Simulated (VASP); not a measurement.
# Fe (Fd-3m) in VASP: notebook, part 2 of 2

VASP 6.6.1. Earlier steps stand in the parts before.

## 4. Single point, PBE, collinear spin, ferromagnetic start

The input, INCAR:

```
  PREC = Accurate
  ENCUT = 520
  EDIFF = 1E-6
  ISMEAR = -5
  SIGMA = 0.1
  LREAL = F
  LASPH = T
  NELM = 150
  ALGO = Normal
  ISIF = 2
  LWAVE = F
  LCHARG = F
  ISPIN = 2
  MAGMOM = 3 3
  LORBIT = 11
  LMAXMIX = 4
  GGA = PE
  NBANDS = 19
```

The input, KPOINTS:

```
Automatic mesh
0
Gamma
  13 13 13
```

The input, POSCAR:

```
Fe
1.0
    0.0000000000      2.4361501089      2.4361501089
    2.4361501089      0.0000000000      2.4361501089
    2.4361501089      2.4361501089      0.0000000000
Fe
2
Direct
    0.0000000000      0.0000000000      0.0000000000
    0.2500000000      0.2500000000      0.2500000000
```

Potentials or basis: VASP PAW PBE potentials, release 64 (Fe).

Command:

```
cat potpaw_PBE.64/Fe/POTCAR > POTCAR
mpirun -np 1 vasp_std > vasp.out
```

OUTCAR:

```text
PREC = Accurate
   ENCUT = 520
   EDIFF = 1E-6
   ISMEAR = -5
   LREAL = F
   LASPH = T
   NELM = 150
   ISIF = 2
   ISPIN = 2
   LORBIT = 11
   GGA = PE

 ion  position               nearest neighbor table
   1  0.000  0.000  0.000-   2 2.11   2 2.11   2 2.11   2 2.11
   2  0.250  0.250  0.250-   1 2.11   1 2.11   1 2.11   1 2.11

  LATTYP: Found a face centered cubic cell.
 ALAT       =     4.8723002178

  Lattice vectors:

 A1 = (   0.0000000000,   2.4361501089,   2.4361501089)
 A2 = (   2.4361501089,   0.0000000000,   2.4361501089)
 A3 = (   2.4361501089,   2.4361501089,   0.0000000000)
[... 1276 lines left out ...]
  external PRESSURE =     -14.4313783 kB  Pullay stress =       0.0000000 kB

 VOLUME and BASIS-vectors are now :
 -----------------------------------------------------------------------------
  energy-cutoff  :      520.00
  volume of cell :       28.92
      direct lattice vectors                 reciprocal lattice vectors
     0.000000000  2.436150109  2.436150109    -0.205241868  0.205241868  0.205241868
     2.436150109  0.000000000  2.436150109     0.205241868 -0.205241868  0.205241868
     2.436150109  2.436150109  0.000000000     0.205241868  0.205241868 -0.205241868

 POSITION                                       TOTAL-FORCE (eV/Angst)
 -----------------------------------------------------------------------------------
      0.00000      0.00000      0.00000        -0.000000     -0.000000      0.000000
      1.21808      1.21808      1.21808         0.000000      0.000000     -0.000000
 -----------------------------------------------------------------------------------
    total drift:                                0.000000      0.000000      0.000000

  FREE ENERGIE OF THE ION-ELECTRON SYSTEM (eV)
  ---------------------------------------------------
  free  energy   TOTEN  =       -13.9926086687 eV

  energy  without entropy=      -13.9926086687  energy(sigma->0) =      -13.99260867

 total charge

# of ion       s       p       d       tot
------------------------------------------
    1        0.584   0.436   6.461   7.482
    2        0.584   0.436   6.461   7.482
--------------------------------------------------
tot          1.168   0.873  12.923  14.964

 magnetization (x)

# of ion       s       p       d       tot
------------------------------------------
    1       -0.000   0.000   0.000   0.000
    2       -0.000   0.000   0.000   0.000
--------------------------------------------------
tot         -0.000   0.000   0.000   0.000
```

OSZICAR:

```text
N       E                     dE             d eps       ncg     rms          rms(c)
DAV:   1     0.895108557830E+02    0.89511E+02   -0.74664E+03  6584   0.105E+03
DAV:   2    -0.100098273144E+02   -0.99521E+02   -0.87762E+02  6399   0.200E+02
DAV:   3    -0.137202815681E+02   -0.37105E+01   -0.35689E+01  7077   0.521E+01
DAV:   4    -0.137547659703E+02   -0.34484E-01   -0.34462E-01  7329   0.475E+00
DAV:   5    -0.137552145308E+02   -0.44856E-03   -0.44854E-03  7205   0.500E-01    0.177E+01
DAV:   6    -0.141259238540E+02   -0.37071E+00   -0.60535E+00  7722   0.441E+01    0.328E+00
DAV:   7    -0.139858694278E+02    0.14005E+00   -0.69247E-01  7706   0.156E+01    0.250E+00
DAV:   8    -0.139883542956E+02   -0.24849E-02   -0.19235E-02  8594   0.223E+00    0.105E+00
DAV:   9    -0.139919993228E+02   -0.36450E-02   -0.58666E-03  8989   0.120E+00    0.592E-01
DAV:  10    -0.139925991639E+02   -0.59984E-03   -0.17613E-03  9253   0.676E-01    0.686E-02
DAV:  11    -0.139926116672E+02   -0.12503E-04   -0.13001E-04  7761   0.139E-01    0.289E-02
DAV:  12    -0.139926102229E+02    0.14443E-05   -0.45016E-06  7412   0.273E-02    0.930E-03
DAV:  13    -0.139926088682E+02    0.13546E-05   -0.76860E-07  4714   0.146E-02    0.159E-03
DAV:  14    -0.139926086687E+02    0.19951E-06   -0.15908E-07  3899   0.461E-03
   1 F= -.13992609E+02 E0= -.13992609E+02  d E =0.000000E+00  mag=     0.0001
```

stdout:

```text
POSCAR found type information on POSCAR Fe
 POSCAR found :  1 types and       2 ions
 scaLAPACK will be used
 LDA part: xc-table for (Slater+PW92), standard interpolation
 POSCAR, INCAR and KPOINTS ok, starting setup
 FFT: planning ... GRIDC
 FFT: planning ... GRID_SOFT
 FFT: planning ... GRID
 WAVECAR not read
 entering main loop
 -----------------------------------------------------------------------------
|                                                                             |
|           W    W    AA    RRRRR   N    N  II  N    N   GGGG   !!!           |
|           W    W   A  A   R    R  NN   N  II  NN   N  G    G  !!!           |
|           W    W  A    A  R    R  N N  N  II  N N  N  G       !!!           |
|           W WW W  AAAAAA  RRRRR   N  N N  II  N  N N  G  GGG   !            |
|           WW  WW  A    A  R   R   N   NN  II  N   NN  G    G                |
|           W    W  A    A  R    R  N    N  II  N    N   GGGG   !!!           |
|                                                                             |
|     Tetrahedron method does not include variations of the Fermi             |
|     occupations, so forces and stress will be inaccurate. We suggest        |
|     using a different smearing scheme ISMEAR = 1 or 2 for metals in         |
|     relaxations.                                                            |
|                                                                             |
 -----------------------------------------------------------------------------
```

Wall time 46 s (1 thread of Intel Xeon 6975P-C (Granite Rapids), shared host); peak memory 0.21 GiB.

What came out:

```yaml
Free_energy: -13.9926 eV
Pressure: -1.4 GPa
Band_gap_on_the_k_mesh: zero (filled and empty bands overlap)
Net_moment: 0.00 μB per cell
Valence_electrons_inside_the_program's_atomic_spheres: Fe 7.48
```

Levels at points of the mesh, in eV from the Fermi level:
Spin up:
```
           k point  band 6  band 7  band 8  band 9  band 10  band 11
(0.00, 0.00, 0.00)   -2.42   -0.37   -0.37   -0.37     1.25     1.25
```
Spin down:
| k point | band 6 | band 7 | band 8 | band 9 | band 10 | band 11 |
| --- | --- | --- | --- | --- | --- | --- |
| (0.00, 0.00, 0.00) | -2.42 | -0.37 | -0.37 | -0.37 | 1.25 | 1.25 |

Caveat: tetrahedron occupations give inexact forces and stress in metals.
